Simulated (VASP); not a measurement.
# GaAs (R3m) in VASP: notebook

GaAs is run at these levels: PBE, r2SCAN; tasks: single point.

Everything below comes from runs of VASP 6.6.1. Logs are shortened: lines on timing, memory, paths and dates and some standing lists are left out, and cuts for length are marked.

**1. The cell of the first run**

Symmetry: R3m, No. 160, trigonal system. The conventional cell has a = 4.047 Å, b = 4.047 Å, c = 9.772 Å, α = 90.00°, β = 90.00°, γ = 120.00°. Within 3.2 Å of Ga (site symmetry 3m) lie 4 As at 2.45 to 2.47 Å. As (site symmetry 3m) has 4 Ga at 2.45 to 2.47 Å within 3.2 Å.

**2. Single point, PBE (epitaxial 111 strain +1.0%)**

INCAR

```
PREC = Accurate
ENCUT = 520
EDIFF = 1E-6
ISMEAR = -1
SIGMA = 0.02
LREAL = False
LASPH = True
NELM = 100
ALGO = Normal
ISIF = 2
LWAVE = False
LCHARG = False
GGA = PE
NBANDS = 16
```

KPOINTS

```
regular mesh
0
Gamma
  8 8 8
```

POSCAR

```
GaAs
1.0
   -0.0270148127      2.8344011337      2.8344011337
    2.8344011337     -0.0270148127      2.8344011337
    2.8344011337      2.8344011337     -0.0270148127
Ga As
1 1
Direct
   -0.0006033459     -0.0006033459     -0.0006033459
    0.2506033459      0.2506033459      0.2506033459
```

Potentials or basis: VASP PAW PBE potentials, release 64 (Ga_d, As).

The run is started by

```sh
cat potpaw_PBE.64/Ga_d/POTCAR potpaw_PBE.64/As/POTCAR > POTCAR
mpirun -np 1 vasp_std > vasp.out
```

OUTCAR:

```text
PREC = Accurate
   ENCUT = 520
   EDIFF = 1E-6
   ISMEAR = -1
   LREAL = False
   LASPH = True
   NELM = 100
   ISIF = 2
   GGA = PE

 ion  position               nearest neighbor table
   1  0.999  0.999  0.999-   2 2.45   2 2.47   2 2.47   2 2.47
   2  0.251  0.251  0.251-   1 2.45   1 2.47   1 2.47   1 2.47

  LATTYP: Found a trigonal (rhomboedric) cell.
 ALAT       =     4.0085395562
 COS(alpha) =     0.4904466759

  Lattice vectors:

 A1 = (  -0.0270148127,   2.8344011337,   2.8344011337)
 A2 = (   2.8344011337,  -0.0270148127,   2.8344011337)
 A3 = (   2.8344011337,   2.8344011337,  -0.0270148127)

Analysis of symmetry for initial positions (statically):
=====================================================================
 Subroutine PRICEL returns:
 Original cell was already a primitive cell.

 Routine SETGRP: Setting up the symmetry group for a
 trigonal (rhombohedral) supercell.

 Subroutine GETGRP returns: Found  6 space group operations
 (whereof  6 operations were pure point group operations)
 out of a pool of 12 trial point group operations.

The static configuration has the point symmetry C_3v.

Analysis of symmetry for dynamics (positions and initial velocities):
=====================================================================
 Subroutine PRICEL returns:
 Original cell was already a primitive cell.

 Routine SETGRP: Setting up the symmetry group for a
 trigonal (rhombohedral) supercell.

 Subroutine GETGRP returns: Found  6 space group operations
 (whereof  6 operations were pure point group operations)
 out of a pool of 12 trial point group operations.

The dynamic configuration has the point symmetry C_3v.

 Subroutine INISYM returns: Found  6 space group operations
 (whereof  6 operations are pure point group operations),
 and found     1 'primitive' translations

----------------------------------------------------------------------------------------

                                     Primitive cell

  volume of cell :      46.1933

  direct lattice vectors                    reciprocal lattice vectors
    -0.027014813  2.834401134  2.834401134    -0.173901955  0.175575373  0.175575373
     2.834401134 -0.027014813  2.834401134     0.175575373 -0.173901955  0.175575373
     2.834401134  2.834401134 -0.027014813     0.175575373  0.175575373 -0.173901955

  length of vectors
     4.008539556  4.008539556  4.008539556     0.303142398  0.303142398  0.303142398

  position of ions in fractional coordinates (direct lattice)
     0.999396654  0.999396654  0.999396654
     0.250603346  0.250603346  0.250603346

  ion indices of the primitive-cell ions
   primitive index   ion index
                 1           1
                 2           2

----------------------------------------------------------------------------------------

 KPOINTS: regular mesh

Automatic generation of k-mesh.
 Grid dimensions read from file:
 generate k-points for:    8    8    8

 Generating k-lattice:

  Cartesian coordinates                     Fractional coordinates (reciprocal lattice)
    -0.021737744  0.021946922  0.021946922     0.125000000 -0.000000000 -0.000000000
     0.021946922 -0.021737744  0.021946922    -0.000000000  0.125000000 -0.000000000
     0.021946922  0.021946922 -0.021737744    -0.000000000 -0.000000000  0.125000000

  Length of vectors
     0.037892800  0.037892800  0.037892800

  Shift w.r.t. Gamma in fractional coordinates (k-lattice)
     0.000000000  0.000000000  0.000000000

 Subroutine IBZKPT returns following result:
 ===========================================

 Found     65 irreducible k-points:

 Following reciprocal coordinates:
            Coordinates               Weight
  0.000000  0.000000  0.000000      1.000000
  0.125000  0.000000 -0.000000      6.000000
  0.250000  0.000000 -0.000000      6.000000
  0.375000  0.000000  0.000000      6.000000
  0.500000  0.000000 -0.000000      3.000000
  0.125000  0.125000 -0.000000      6.000000
[... 16 lines left out ...]
  0.250000  0.125000  0.125000      6.000000
  0.375000  0.125000  0.125000      6.000000
 [... further k-points ...]
   k-points           NKPTS =     65   k-points in BZ     NKDIM =     65   number of bands    NBANDS=     16
   number of dos      NEDOS =    301   number of ions     NIONS =      2
   total plane-waves  NPLWV =  27000
   dimension x,y,z NGX =    30 NGY =   30 NGZ =   30
   dimension x,y,z NGXF=    60 NGYF=   60 NGZF=   60
   ions per type =               1   1
   NGX,Y,Z   is equivalent  to a cutoff of  12.44, 12.44, 12.44 a.u.
   NGXF,Y,Z  is equivalent  to a cutoff of  24.88, 24.88, 24.88 a.u.
 SYSTEM =  unknown system
   PREC   = accura    normal or accurate (medium, high low for compatibility)
   ISTART =      0    job   : 0-new  1-cont  2-samecut
   ICHARG =      2    charge: 1-file 2-atom 10-const
   ISPIN  =      1    spin polarized calculation?
   LNONCOLLINEAR =      F non collinear calculations
   LSORBIT =      F    spin-orbit coupling
   LASPH  =      T    aspherical Exc in radial PAW
   ENCUT  =  520.0 eV  38.22 Ry    6.18 a.u.   7.45  7.45  7.45*2*pi/ulx,y,z
   NELM   =    100;   NELMIN=  2; NELMDL= -5     # of ELM steps
   EDIFF  = 0.1E-05   stopping-criterion for ELM
   LREAL  =      F    real-space projection
   EDIFFG = 0.1E-04   stopping-criterion for IOM
   NSW    =      0    number of steps for IOM
   IBRION =     -1    ionic relax: 0-MD 1-quasi-New 2-CG
   NFREE  =      0    steps in history (QN), initial steepest desc. (CG)
   ISIF   =      2    stress and relaxation
   ISYM   =      2    0-nonsym 1-usesym 2-fastsym
   POTIM  = 0.5000    time-step for ionic-motion
   TEBEG  =    0.0;   TEEND  =   0.0 temperature during run
   PSTRESS=    0.0 pullay stress
   NELECT =      18.0000    total number of electrons
   NUPDOWN=      -1.0000    fix difference up-down
   EMIN   =  10.00;   EMAX   =-10.00  energy-range for DOS
   EFERMI =   0.00;   METHOD = LEGACY
   ISMEAR =    -1;   SIGMA  =   0.02  broadening in eV -4-tet -1-fermi 0-gaus
   EFERMI_NEDOS =   21; number of points for ismear=-14 and -15
   IALGO  =     38    algorithm
   IMIX   =      4    mixing-type and parameters
     AMIX     =   0.40;   BMIX     =  1.00
     AMIX_MAG =   1.60;   BMIX_MAG =  1.00
  volume/ion in A,a.u.               =      23.10       155.86
  Fermi-wavevector in a.u.,A,eV,Ry     =   1.195747  2.259635 19.453770  1.429812
  Thomas-Fermi vector in A             =   2.331705
   LORBIT       =      0    0 simple, 1 ext, 2 COOP (PROOUT), +10 PAW based schemes
   GGA     = PE    functional components
   LHFCALC =     F    Hartree Fock is set to
   AEXX    =    0.0000 exact exchange contribution
   IVDW    =     0    specifies the selected vdW correction
   LEPSILON=     F    determine dielectric tensor
   LRPA    =     F    only Hartree local field effects (RPA)
 non-spin polarized calculation
  energy-cutoff  :      520.00
  volume of cell :       46.19
 maximum number of plane-waves:      1263
 NGX is ok and might be reduce to    30
   NGX = 15   NGY = 15   NGZ = 15

 number of electron      17.9999987 magnetization

 Free energy of the ion-electron system (eV)
  ---------------------------------------------------
  ext. energy  EPLUGINS =         0.00000000
  ---------------------------------------------------
  free energy    TOTEN  =        -8.26173805 eV

  energy without entropy =       -8.26173716  energy(sigma->0) =       -8.26173760

 E-fermi :   3.9336     XC(G=0):  -9.4881

 val. band max:        3.7876152558   @ k =   0.0000   0.0000   0.0000
 cond. band min:       4.0792622507   @ k =   0.0000   0.0000   0.0000
 fundamental gap:      0.2916469949
 Fermi energy:         3.9336265417

 k-point     1 :       0.0000    0.0000    0.0000
  band No.  band energies     occupation
      1     -11.0442      2.00000
      2     -11.0438      2.00000
      3     -11.0438      2.00000
      4     -10.9701      2.00000
      5     -10.9701      2.00000
      6      -8.8414      2.00000
[... 8 lines left out ...]
     15      13.7952      0.00000
     16      13.7952      0.00000

 k-point     2 :       0.1250    0.0000   -0.0000
  band No.  band energies     occupation
      1     -11.0557      2.00000
      2     -11.0409      2.00000
      3     -11.0406      2.00000
      4     -10.9703      2.00000
      5     -10.9702      2.00000
      6      -8.6663      2.00000
[... 8 lines left out ...]
     15      12.9413      0.00000
     16      13.0112      0.00000

 k-point     3 :       0.2500    0.0000   -0.0000
  band No.  band energies     occupation
      1     -11.0819      2.00000
      2     -11.0338      2.00000
      3     -11.0335      2.00000
      4     -10.9702      2.00000
      5     -10.9695      2.00000
      6      -8.1780      2.00000
[... 8 lines left out ...]
     15      12.6568      0.00000
     16      12.8220      0.00000

 k-point     4 :       0.3750    0.0000    0.0000
  band No.  band energies     occupation
      1     -11.1057      2.00000
      2     -11.0282      2.00000
      3     -11.0277      2.00000
      4     -10.9686      2.00000
      5     -10.9673      2.00000
      6      -7.5281      2.00000
[... 8 lines left out ...]
     15      13.7342      0.00000
     16      13.9798      0.00000

 k-point     5 :       0.5000    0.0000   -0.0000
  band No.  band energies     occupation
      1     -11.1150      2.00000
      2     -11.0264      2.00000
      3     -11.0258      2.00000
      4     -10.9675      2.00000
      5     -10.9660      2.00000
      6      -7.1624      2.00000
[... 8 lines left out ...]
     15      15.3202      0.00000
     16      15.5508      0.00000

 k-point     6 :       0.1250    0.1250   -0.0000
  band No.  band energies     occupation
      1     -11.0630      2.00000
      2     -11.0377      2.00000
      3     -11.0373      2.00000
      4     -10.9728      2.00000
      5     -10.9684      2.00000
      6      -8.6059      2.00000
[... 8 lines left out ...]
     15      12.5315      0.00000
     16      14.0436      0.00000

 k-point     7 :       0.2500    0.1250    0.0000
  band No.  band energies     occupation
      1     -11.0841      2.00000
      2     -11.0312      2.00000
      3     -11.0304      2.00000
      4     -10.9749      2.00000
      5     -10.9668      2.00000
      6      -8.2183      2.00000
[... 8 lines left out ...]
     15      13.7083      0.00000
     16      13.9055      0.00000

 k-point     8 :       0.3750    0.1250    0.0000
  band No.  band energies     occupation
      1     -11.1058      2.00000
      2     -11.0262      2.00000
      3     -11.0241      2.00000
      4     -10.9744      2.00000
      5     -10.9653      2.00000
      6      -7.6046      2.00000
[... 8 lines left out ...]
     15      13.8143      0.00000
     16      14.7130      0.00000

 k-point     9 :       0.5000    0.1250   -0.0000
  band No.  band energies     occupation
      1     -11.1175      2.00000
      2     -11.0239      2.00000
      3     -11.0218      2.00000
      4     -10.9712      2.00000
      5     -10.9656      2.00000
      6      -7.0877      2.00000
[... 8 lines left out ...]
     15      14.8939      0.00000
     16      15.5259      0.00000
[... 172 lines left out ...]
 k-point    19 :       0.5000    0.3750    0.0000
  band No.  band energies     occupation
      1     -11.1405      2.00000
      2     -11.0040      2.00000
      3     -11.0026      2.00000
      4     -10.9890      2.00000
      5     -10.9600      2.00000
      6      -6.5859      2.00000
[... 8 lines left out ...]
     15      16.0663      0.00000
     16      16.4775      0.00000

 k-point    20 :      -0.3750    0.3750    0.0000
  band No.  band energies     occupation
      1     -11.1354      2.00000
      2     -11.0104      2.00000
      3     -11.0055      2.00000
      4     -10.9830      2.00000
      5     -10.9636      2.00000
      6      -6.4817      2.00000
[... 8 lines left out ...]
     15      14.2456      0.00000
     16      17.7481      0.00000

 k-point    21 :       0.5000    0.5000   -0.0000
  band No.  band energies     occupation
      1     -11.1466      2.00000
      2     -10.9993      2.00000
      3     -10.9979      2.00000
      4     -10.9933      2.00000
      5     -10.9581      2.00000
      6      -6.4328      2.00000
[... 8 lines left out ...]
     15      16.7542      0.00000
     16      16.8881      0.00000

 k-point    22 :       0.1250    0.1250    0.1250
  band No.  band energies     occupation
      1     -11.0568      2.00000
      2     -11.0404      2.00000
      3     -11.0404      2.00000
      4     -10.9703      2.00000
      5     -10.9703      2.00000
      6      -8.6602      2.00000
[... 8 lines left out ...]
     15      12.9250      0.00000
     16      12.9250      0.00000

 k-point    23 :       0.2500    0.1250    0.1250
  band No.  band energies     occupation
      1     -11.0740      2.00000
      2     -11.0367      2.00000
      3     -11.0335      2.00000
      4     -10.9723      2.00000
      5     -10.9686      2.00000
      6      -8.3759      2.00000
[... 8 lines left out ...]
     15      12.9183      0.00000
     16      13.4297      0.00000

 k-point    24 :       0.3750    0.1250    0.1250
  band No.  band energies     occupation
      1     -11.0975      2.00000
      2     -11.0291      2.00000
      3     -11.0274      2.00000
      4     -10.9725      2.00000
      5     -10.9675      2.00000
      6      -7.8181      2.00000
[... 8 lines left out ...]
     15      13.5045      0.00000
     16      14.7704      0.00000

 [... further k-points ...]
[... 5 lines left out ...]
  --------------------------------------------------------------------------------------
  -------------------------------------------------------------------------------------
  Total        0.5291264      0.5291264      0.5291264      0.1500592      0.1500592      0.1500592
  in kB       18.3523340     18.3523340     18.3523340      5.2046843      5.2046843      5.2046843
  external PRESSURE =      18.3523340 kB  Pullay stress =       0.0000000 kB

 VOLUME and BASIS-vectors are now :
 -----------------------------------------------------------------------------
  energy-cutoff  :      520.00
  volume of cell :       46.19
      direct lattice vectors                 reciprocal lattice vectors
    -0.027014813  2.834401134  2.834401134    -0.173901955  0.175575373  0.175575373
     2.834401134 -0.027014813  2.834401134     0.175575373 -0.173901955  0.175575373
     2.834401134  2.834401134 -0.027014813     0.175575373  0.175575373 -0.173901955

 POSITION                                       TOTAL-FORCE (eV/Angst)
 -----------------------------------------------------------------------------------
      5.63838      5.63838      5.63838        -0.007502     -0.007502     -0.007502
      1.41385      1.41385      1.41385         0.007502      0.007502      0.007502
 -----------------------------------------------------------------------------------
    total drift:                               -0.000147     -0.000147     -0.000147

  FREE ENERGIE OF THE ION-ELECTRON SYSTEM (eV)
  ---------------------------------------------------
  free  energy   TOTEN  =        -8.2617380514 eV

  energy  without entropy=       -8.2617371561  energy(sigma->0) =       -8.26173760
```

Wall time 85 s (1 thread of Intel Xeon 8259CL, shared host); peak memory 0.2 GiB.

What came out:

```yaml
Free_energy: -8.2617 eV
Pressure: 1.8 GPa
Largest_force: 0.013 eV/Å
Band_gap_on_the_k_mesh: 0.29 eV
```

Forces on the atoms (eV/Å):
```
Ga  -0.008 -0.008 -0.008
As   0.008  0.008  0.008
```

Caveat: the cell differs from its parent crystal (epitaxial 111 strain +1.0%). A k mesh can miss the band edges.

**3. Single point, PBE (epitaxial 111 strain +2.0%)**

INCAR

```
  PREC = Accurate
  ENCUT = 520
  EDIFF = 1E-6
  ISMEAR = -1
  SIGMA = 0.02
  LREAL = False
  LASPH = True
  NELM = 60
  ALGO = Normal
  ISIF = 2
  LWAVE = False
  LCHARG = False
  GGA = PE
  NBANDS = 16
```

KPOINTS is that of step 2.

POSCAR

```
GaAs
1.0
   -0.0530361955      2.8367106019      2.8367106019
    2.8367106019     -0.0530361955      2.8367106019
    2.8367106019      2.8367106019     -0.0530361955
Ga As
1 1
Direct
   -0.0011604771     -0.0011604771     -0.0011604771
    0.2511604771      0.2511604771      0.2511604771
```

Potentials or basis: VASP PAW PBE potentials, release 64 (Ga_d, As).

The run is started by

```sh
cat potpaw_PBE.64/Ga_d/POTCAR potpaw_PBE.64/As/POTCAR > POTCAR
mpirun -np 1 vasp_std > vasp.out
```

Wall time 82 s (1 thread of Intel Xeon 8259CL, shared host); peak memory 0.2 GiB.

Results (log left out):

* Free energy: -8.2621 eV
* Pressure: 0.8 GPa
* Largest force: 0.026 eV/Å
* Band gap on the k mesh: 0.17 eV

Forces on the atoms (eV/Å):
```
Ga  -0.015 -0.015 -0.015
As   0.015  0.015  0.015
```

Stress tensor (GPa, compression positive):
```
0.81 0.97 0.97
0.97 0.81 0.97
0.97 0.97 0.81
```

Levels at points of the mesh, in eV from the valence-band top:
```
           k point  band 6  band 7  band 8  band 9  band 10  band 11  band 12  band 13
(0.00, 0.00, 0.00)  -12.54   -0.14   -0.14    0.00     0.17     3.54     3.54     3.86
(0.50, 0.00, 0.00)  -10.92   -6.53   -1.17   -1.08     0.89     4.52     4.65     7.67
(0.50, 0.50, 0.00)  -10.20   -6.72   -2.73   -2.52     1.37     1.68     9.65     9.81
(0.50, 0.50, 0.50)  -10.78   -6.48   -1.29   -1.29     0.57     4.42     4.42     7.49
```

Caveat: the cell differs from its parent crystal (epitaxial 111 strain +2.0%). A k mesh can miss the band edges.

[end of part 1 of 2]
